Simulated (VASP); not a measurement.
Here is a VASP 6.6.1 calculation.

File POSCAR:

```
InP
1.0
    0.0000000000      2.9537137794      2.9537137794
    2.9537137794      0.0000000000      2.9537137794
    2.9537137794      2.9537137794      0.0000000000
In P
1 1
Direct
    0.0000000000      0.0000000000      0.0000000000
    0.7500000000      0.7500000000      0.7500000000
```

File INCAR.step1:

```
SYSTEM = InP
  ALGO = Normal
  EDIFF = 1E-5
  ENCUT = 550
  GGA = PE
  GGA_COMPAT = .False.
  ISMEAR = 0
  LASPH = .True.
  LCHARG = .False.
  LREAL = .False.
  LWAVE = .True.
  NBANDS = 16
  NELM = 120
  PREC = Accurate
  SIGMA = 0.02
```

File INCAR.step2:

```
SYSTEM = InP
  ALGO = Normal
  EDIFF = 1E-6
  ENCUT = 550
  GGA_COMPAT = .False.
  ISIF = 2
  ISMEAR = 0
  ISTART = 1
  LASPH = .True.
  LCHARG = .False.
  LMIXTAU = .True.
  LREAL = .False.
  LWAVE = .False.
  METAGGA = R2SCAN
  NBANDS = 16
  NELM = 120
  PREC = Accurate
  SIGMA = 0.02
```

KPOINTS

```
k-points
0
Gamma
  8 8 8
  0 0 0
```

Potentials or basis: VASP PAW PBE potentials, release 64 (In_d, P).

Launch:

```sh
$ cat potpaw_PBE.64/In_d/POTCAR potpaw_PBE.64/P/POTCAR > POTCAR
$ cp INCAR.step1 INCAR
$ mpirun -np 1 vasp_std > vasp.out
$ cp INCAR.step2 INCAR
$ mpirun -np 1 vasp_std > vasp.out
```

Q: Estimate the band gap on the k mesh.

A: 1.03 eV.

Q: Predict the pressure.

A: -0.1 GPa.

Caveat: the PAW data sets were made with another functional, which shifts forces and pressure a little; spin-orbit coupling is left out, which moves the levels of the heavy elements.

Cost: the r2SCAN single point behind this (2 atoms in its input) took 57 s (wall time) on one MPI rank of Intel Xeon 8481C. The host was shared, so the time is rough.
